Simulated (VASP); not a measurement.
Runs of VASP 6.6.1 on Tl. The structure is that of space group Im-3m (No. 229), or close to it. The cells are those of the table. This isn't the form of Tl at room conditions, which is hcp.

| task | level | potentials or basis | spin | cell | k mesh | cutoff (eV) | smearing | gap on the mesh (eV) | pressure (GPa) |
| --- | --- | --- | --- | --- | --- | --- | --- | --- | --- |
| single point | r2SCAN+rVV10 | VASP PAW PBE potentials, release 64 (Tl_d) | off | a = 3.388 Å, angles 109.5°, 1 atom | 10 × 10 × 10 | 550 | fermi-dirac 0.1 eV | none | -0.9 |
| relaxation of cell and atoms | PBEsol+D4 | VASP PAW PBE potentials, release 64 (Tl_d) | non-collinear, zero start, SOC | relaxed from a = 3.388 Å, angles 109.5°, 1 atom | 10 × 10 × 10, shifted | 500 | gaussian 0.1 eV | - | 0.0 |
| single point | r2SCAN | VASP PAW PBE potentials, release 64 (Tl_d) | off | a = 3.330 Å, angles 109.5°, 1 atom | 10 × 10 × 10 | 520 | fermi-dirac 0.05 eV | none | 2.0 |
| single point | LDA | VASP PAW LDA potentials, release 64 (Tl_d) | off | a = 3.388 Å, angles 109.5°, 1 atom | 15 × 15 × 15 | 500 | tetrahedron | none | (a) |
| single point | RPBE | VASP PAW PBE potentials, release 64 (Tl_d) | off | a = 3.388 Å, angles 109.5°, 1 atom | 10 × 10 × 10 | 500 | gaussian 0.1 eV | none | 3.1 |

Problem. Estimate the missing entries.

Solution. (a) -3.1.

Caveats: the PAW data sets were made with another functional, which shifts forces and pressure a little (at least some runs); spin-orbit coupling is left out, which moves the levels of the heavy elements (at least some runs); the cell stands under tension (at least some runs); tetrahedron occupations give inexact forces and stress in metals (at least some runs); the cell stands under pressure (at least some runs).

A k mesh can miss the band edges, and rows without SOC leave out spin-orbit coupling on Tl.

A gap of «none» marks levels without a gap at the run's occupations.

Run times: 5 timed runs behind this took 12 to 72 s of wall time each (median 36 s), on one MPI rank of various AMD EPYC and Intel Xeon processors. Of these: RPBE single point, 12 s; LDA single point, 17 s; r2SCAN single point, 36 s; PBEsol+D4 cell relaxation with spin-orbit coupling, 72 s. Launch command of the longest: `mpirun -np 1 vasp_ncl > vasp.out`. This isn't a like-for-like benchmark. The hosts were shared, so the times are rough.
